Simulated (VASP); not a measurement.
# Hf (P6_3/mmc) in VASP: notebook

The runs below take Hf through single point, with PBEsol, LDA.

All numbers are computed with VASP 6.6.1; they aren't measurements. Logs are shortened: lines on timing, memory, paths and dates and some standing lists are left out, and cuts for length are marked.

### Step 1. The cell of the first run

The structure is hexagonal, space group P6_3/mmc (No. 194). The conventional cell has a = 3.192 Å, b = 3.192 Å, c = 5.045 Å, α = 90.00°, β = 90.00°, γ = 120.00°. Within 4.1 Å of Hf (site symmetry -6m2) lie 12 Hf at 3.12 to 3.19 Å.

### Step 2. Single point, PBEsol

Contents of INCAR:

```
SYSTEM = Hf
PREC     = Accurate       ! precision mode
ENCUT    = 500            ! plane-wave cutoff, eV
EDIFF    = 1E-6           ! SCF threshold, eV
ISMEAR   = -1             ! smearing method
SIGMA    = 0.05           ! smearing width, eV
LREAL    = .FALSE.        ! projectors in reciprocal space
LASPH    = .TRUE.         ! aspherical terms in the spheres
NELM     = 120            ! most SCF steps
ALGO     = Normal         ! electronic algorithm
ISIF     = 2              ! what is computed and relaxed
LWAVE    = .FALSE.        ! write WAVECAR
LCHARG   = .FALSE.        ! write CHGCAR
GGA      = PS             ! functional
NBANDS   = 17             ! bands
GGA_COMPAT= .FALSE.
```

Contents of KPOINTS:

```
regular mesh
0
G
  12 12 7
  0 0 0
```

Contents of POSCAR:

```
Hf
1.0
    3.1923846315      0.0000000000      0.0000000000
   -1.5961923157      2.7646861895      0.0000000000
    0.0000000000      0.0000000000      5.0450416400
Hf
2
Direct
    0.3333333333      0.6666666667      0.2500000000
    0.6666666667      0.3333333333      0.7500000000
```

Potentials or basis: VASP PAW PBE potentials, release 64 (Hf_pv).

On the command line:

```bash
cat potpaw_PBE.64/Hf_pv/POTCAR > POTCAR
mpirun -np 1 vasp_std > vasp.out
```

OUTCAR:

```text
SYSTEM = Hf
   PREC = Accurate
   ENCUT = 500
   EDIFF = 1E-6
   ISMEAR = -1
   LREAL = .FALSE.
   LASPH = .TRUE.
   NELM = 120
   ISIF = 2
   GGA = PS

 ion  position               nearest neighbor table
   1  0.333  0.667  0.250-   2 3.12   2 3.12   2 3.12   2 3.12   2 3.12   2 3.12
   2  0.667  0.333  0.750-   1 3.12   1 3.12   1 3.12   1 3.12   1 3.12   1 3.12

  LATTYP: Found a hexagonal cell.
 ALAT       =     3.1923846315
 C/A-ratio  =     1.5803364013

  Lattice vectors:

 A1 = (   3.1923846315,   0.0000000000,   0.0000000000)
 A2 = (  -1.5961923157,   2.7646861895,   0.0000000000)
 A3 = (   0.0000000000,   0.0000000000,   5.0450416400)

Analysis of symmetry for initial positions (statically):
=====================================================================
 Subroutine PRICEL returns:
 Original cell was already a primitive cell.

 Routine SETGRP: Setting up the symmetry group for a
 hexagonal supercell.

 Subroutine GETGRP returns: Found 24 space group operations
 (whereof 12 operations were pure point group operations)
 out of a pool of 24 trial point group operations.

The static configuration has the point symmetry D_3d.
 The point group associated with its full space group is D_6h.

Analysis of symmetry for dynamics (positions and initial velocities):
=====================================================================
 Subroutine PRICEL returns:
 Original cell was already a primitive cell.

 Routine SETGRP: Setting up the symmetry group for a
 hexagonal supercell.

 Subroutine GETGRP returns: Found 24 space group operations
 (whereof 12 operations were pure point group operations)
 out of a pool of 24 trial point group operations.

The dynamic configuration has the point symmetry D_3d.
 The point group associated with its full space group is D_6h.

 Subroutine INISYM returns: Found 24 space group operations
 (whereof 12 operations are pure point group operations),
 and found     1 'primitive' translations

----------------------------------------------------------------------------------------

                                     Primitive cell

  volume of cell :      44.5272

  direct lattice vectors                    reciprocal lattice vectors
     3.192384631  0.000000000  0.000000000     0.313245462  0.180852352  0.000000000
    -1.596192316  2.764686189  0.000000000     0.000000000  0.361704704  0.000000000
     0.000000000  0.000000000  5.045041640     0.000000000  0.000000000  0.198214419

  length of vectors
     3.192384631  3.192384631  5.045041640     0.361704704  0.361704704  0.198214419

  position of ions in fractional coordinates (direct lattice)
     0.333333333  0.666666667  0.250000000
     0.666666667  0.333333333  0.750000000

  ion indices of the primitive-cell ions
   primitive index   ion index
                 1           1
                 2           2

----------------------------------------------------------------------------------------

 KPOINTS: regular mesh

Automatic generation of k-mesh.
 Grid dimensions read from file:
 generate k-points for:   12   12    7

 Generating k-lattice:

  Cartesian coordinates                     Fractional coordinates (reciprocal lattice)
     0.026103789  0.015071029  0.000000000     0.083333333  0.000000000  0.000000000
     0.000000000  0.030142059  0.000000000     0.000000000  0.083333333  0.000000000
     0.000000000  0.000000000  0.028316346     0.000000000  0.000000000  0.142857143

  Length of vectors
     0.030142059  0.030142059  0.028316346

  Shift w.r.t. Gamma in fractional coordinates (k-lattice)
     0.000000000  0.000000000  0.000000000

 Subroutine IBZKPT returns following result:
 ===========================================

 Found     76 irreducible k-points:

 Following reciprocal coordinates:
            Coordinates               Weight
  0.000000  0.000000  0.000000      1.000000
  0.083333  0.000000  0.000000      6.000000
  0.166667  0.000000  0.000000      6.000000
  0.250000  0.000000  0.000000      6.000000
  0.333333  0.000000  0.000000      6.000000
  0.416667  0.000000  0.000000      6.000000
[... 16 lines left out ...]
  0.250000  0.000000  0.142857     12.000000
  0.333333  0.000000  0.142857     12.000000
 [... further k-points ...]
   k-points           NKPTS =     76   k-points in BZ     NKDIM =     76   number of bands    NBANDS=     17
   number of dos      NEDOS =    301   number of ions     NIONS =      2
   total plane-waves  NPLWV =  23040
   dimension x,y,z NGX =    24 NGY =   24 NGZ =   40
   dimension x,y,z NGXF=    48 NGYF=   48 NGZF=   80
   ions per type =               2
   NGX,Y,Z   is equivalent  to a cutoff of  12.50, 12.50, 13.18 a.u.
   NGXF,Y,Z  is equivalent  to a cutoff of  25.00, 25.00, 26.36 a.u.
 SYSTEM =  Hf
   PREC   = accura    normal or accurate (medium, high low for compatibility)
   ISTART =      0    job   : 0-new  1-cont  2-samecut
   ICHARG =      2    charge: 1-file 2-atom 10-const
   ISPIN  =      1    spin polarized calculation?
   LNONCOLLINEAR =      F non collinear calculations
   LSORBIT =      F    spin-orbit coupling
   LASPH  =      T    aspherical Exc in radial PAW
   ENCUT  =  500.0 eV  36.75 Ry    6.06 a.u.   5.82  5.82  9.20*2*pi/ulx,y,z
   NELM   =    120;   NELMIN=  2; NELMDL= -5     # of ELM steps
   EDIFF  = 0.1E-05   stopping-criterion for ELM
   LREAL  =      F    real-space projection
   EDIFFG = 0.1E-04   stopping-criterion for IOM
   NSW    =      0    number of steps for IOM
   IBRION =     -1    ionic relax: 0-MD 1-quasi-New 2-CG
   NFREE  =      0    steps in history (QN), initial steepest desc. (CG)
   ISIF   =      2    stress and relaxation
   ISYM   =      2    0-nonsym 1-usesym 2-fastsym
   POTIM  = 0.5000    time-step for ionic-motion
   TEBEG  =    0.0;   TEEND  =   0.0 temperature during run
   PSTRESS=    0.0 pullay stress
   NELECT =      20.0000    total number of electrons
   NUPDOWN=      -1.0000    fix difference up-down
   EMIN   =  10.00;   EMAX   =-10.00  energy-range for DOS
   EFERMI =   0.00;   METHOD = LEGACY
   ISMEAR =    -1;   SIGMA  =   0.05  broadening in eV -4-tet -1-fermi 0-gaus
   EFERMI_NEDOS =   21; number of points for ismear=-14 and -15
   IALGO  =     38    algorithm
   IMIX   =      4    mixing-type and parameters
     AMIX     =   0.40;   BMIX     =  1.00
     AMIX_MAG =   1.60;   BMIX_MAG =  1.00
  volume/ion in A,a.u.               =      22.26       150.24
  Fermi-wavevector in a.u.,A,eV,Ry     =   1.253746  2.369236 21.386713  1.571879
  Thomas-Fermi vector in A             =   2.387584
   LORBIT       =      0    0 simple, 1 ext, 2 COOP (PROOUT), +10 PAW based schemes
   GGA     = PS    functional components
   LHFCALC =     F    Hartree Fock is set to
   AEXX    =    0.0000 exact exchange contribution
   IVDW    =     0    specifies the selected vdW correction
   LEPSILON=     F    determine dielectric tensor
   LRPA    =     F    only Hartree local field effects (RPA)
 non-spin polarized calculation
  energy-cutoff  :      500.00
  volume of cell :       44.53
 maximum number of plane-waves:      1146
 NGX is ok and might be reduce to    24

 number of electron      20.0000003 magnetization

 Free energy of the ion-electron system (eV)
  ---------------------------------------------------
  ext. energy  EPLUGINS =         0.00000000
  ---------------------------------------------------
  free energy    TOTEN  =       -20.99554740 eV

  energy without entropy =      -20.98233687  energy(sigma->0) =      -20.98894213

 E-fermi :   4.7974     XC(G=0): -11.4134

 val. band max:        4.7926126054   @ k =   0.3333   0.3333   0.2857
 cond. band min:       4.8009938050   @ k =   0.0000   0.0000   0.4286
 fundamental gap:      0.0083811996
 Fermi energy:         4.7974179608

 k-point     1 :       0.0000    0.0000    0.0000
  band No.  band energies     occupation
      1     -26.2357      2.00000
      2     -25.4777      2.00000
      3     -25.4777      2.00000
      4     -25.3461      2.00000
      5     -25.3461      2.00000
      6     -25.3459      2.00000
[... 9 lines left out ...]
     16       7.4108      0.00000
     17      10.1428      0.00000

 k-point     2 :       0.0833    0.0000    0.0000
  band No.  band energies     occupation
      1     -26.2173      2.00000
      2     -25.5167      2.00000
      3     -25.4908      2.00000
      4     -25.3873      2.00000
      5     -25.3545      2.00000
      6     -25.3513      2.00000
[... 9 lines left out ...]
     16       7.2125      0.00000
     17      10.3092      0.00000

 k-point     3 :       0.1667    0.0000    0.0000
  band No.  band energies     occupation
      1     -26.1647      2.00000
      2     -25.6232      2.00000
      3     -25.5255      2.00000
      4     -25.4969      2.00000
      5     -25.3801      2.00000
      6     -25.3665      2.00000
[... 9 lines left out ...]
     16       7.5247      0.00000
     17      10.6380      0.00000

 k-point     4 :       0.2500    0.0000    0.0000
  band No.  band energies     occupation
      1     -26.0850      2.00000
      2     -25.7689      2.00000
      3     -25.6401      2.00000
      4     -25.5708      2.00000
      5     -25.4228      2.00000
      6     -25.3889      2.00000
[... 9 lines left out ...]
     16       8.3875      0.00000
     17      10.9461      0.00000
[... 343 lines left out ...]
      1     -26.1339      2.00000
      2     -25.6121      2.00000
      3     -25.5327      2.00000
      4     -25.5177      2.00000
      5     -25.3902      2.00000
      6     -25.3745      2.00000
[... 9 lines left out ...]
     16       7.6425      0.00000
     17      10.6138      0.00000

 k-point    23 :       0.2500    0.0000    0.1429
  band No.  band energies     occupation
      1     -26.0726      2.00000
      2     -25.7481      2.00000
      3     -25.6709      2.00000
      4     -25.5620      2.00000
      5     -25.4267      2.00000
      6     -25.3980      2.00000
[... 9 lines left out ...]
     16       8.3125      0.00000
     17      10.8445      0.00000

 k-point    24 :       0.3333    0.0000    0.1429
  band No.  band energies     occupation
      1     -26.0327      2.00000
      2     -25.8582      2.00000
      3     -25.7950      2.00000
      4     -25.6047      2.00000
      5     -25.4749      2.00000
      6     -25.4226      2.00000
[... 9 lines left out ...]
     16       9.3026      0.00000
     17      11.0023      0.00000

 [... further k-points ...]

------------------------ aborting loop because EDIFF is reached ----------------------------------------

  FORCE on cell =-STRESS in cart. coord.  units (eV):
  Direction    XX          YY          ZZ          XY          YZ          ZX
  --------------------------------------------------------------------------------------
  -------------------------------------------------------------------------------------
  Total       -0.9811199     -0.9811199     -0.9991554     -0.0000000      0.0000000     -0.0000000
  in kB      -35.3026148    -35.3026148    -35.9515646     -0.0000000      0.0000000     -0.0000000
  external PRESSURE =     -35.5189314 kB  Pullay stress =       0.0000000 kB

 VOLUME and BASIS-vectors are now :
 -----------------------------------------------------------------------------
  energy-cutoff  :      500.00
  volume of cell :       44.53
      direct lattice vectors                 reciprocal lattice vectors
     3.192384631  0.000000000  0.000000000     0.313245462  0.180852352  0.000000000
    -1.596192316  2.764686189  0.000000000     0.000000000  0.361704704  0.000000000
     0.000000000  0.000000000  5.045041640     0.000000000  0.000000000  0.198214419

 POSITION                                       TOTAL-FORCE (eV/Angst)
 -----------------------------------------------------------------------------------
     -0.00000      1.84312      1.26126        -0.000000      0.000000      0.000000
      1.59619      0.92156      3.78378         0.000000     -0.000000      0.000000
 -----------------------------------------------------------------------------------
    total drift:                                0.000000     -0.000000      0.000000

  FREE ENERGIE OF THE ION-ELECTRON SYSTEM (eV)
  ---------------------------------------------------
  free  energy   TOTEN  =       -20.9955473981 eV

  energy  without entropy=      -20.9823368671  energy(sigma->0) =      -20.98894213
```

It took 66 s on 1 thread of Intel Xeon 8481C, shared host; peak memory 0.18 GiB.

Results:

```yaml
Free_energy: -20.9955 eV
Pressure: -3.6 GPa
Band_gap_on_the_k_mesh: zero (bands 10 and 11 overlap by 1.47 eV)
```

Levels at points of the mesh, in eV from the Fermi level:
| k point | band 7 | band 8 | band 9 | band 10 | band 11 | band 12 | band 13 | band 14 |
| --- | --- | --- | --- | --- | --- | --- | --- | --- |
| (0.00, 0.00, 0.00) | -7.41 | -3.73 | 0.69 | 1.16 | 1.16 | 1.45 | 1.99 | 1.99 |
| (0.50, 0.00, 0.00) | -3.37 | -2.77 | -2.25 | -0.79 | 0.76 | 0.87 | 1.68 | 5.90 |

Caveat: the cell stands under tension; the PAW data sets were made with another functional, which shifts forces and pressure a little; spin-orbit coupling is left out, which moves the levels of the heavy elements.

(Part 1 of 2 ends here.)
